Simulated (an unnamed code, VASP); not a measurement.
## One calculation of BaO, two programs

```xyz
2
Lattice="0.0000 2.6675 2.6263 2.6263 0.0000 2.6263 2.6263 2.6675 0.0000" Properties=species:S:1:pos:R:3 pbc="T T T"
Ba    0.0000    0.0000    0.0000
O     2.6263    2.6675    2.6263
```

Alike in both runs: task single point; functional PBE; k mesh 8 × 8 × 8; occupations gaussian, width 0.02 eV; no spin polarisation.

|  | VASP | unnamed code |
| --- | --- | --- |
| version | VASP 6.6.1 | unnamed code |
| potentials or method | VASP PAW PBE potentials, release 64 (Ba_sv, O_h) | scalar-relativistic, plane waves, PAW |
| plane-wave cutoff (eV) | 1340 | 420 |
| valence electrons in the cell | 16 | 16 |

```csv
,VASP,unnamed code,unnamed code less VASP
gap on the k mesh at the Fermi level (eV),1.29,1.39,+0.091
least direct gap on the mesh (eV),1.29,1.39,+0.091
pressure (GPa),19.4,16.3,-3.02
"traceless stress, the component that is largest in VASP (GPa)",-1.98,-1.78,+0.203
```

Spin-orbit coupling is off throughout.

Run times:

- unnamed code: 1.2 s of wall time on 1 thread (processor not recorded), started by `dft run input.yaml --threads 1 --pin off --max-ram 1331MiB --backend cpu --events-out ev --progress --plain --runs-dir out`.

Each run was timed once on a host shared with other jobs, which can slow it. A time includes anything else that the run computed. The unnamed code was a development build.
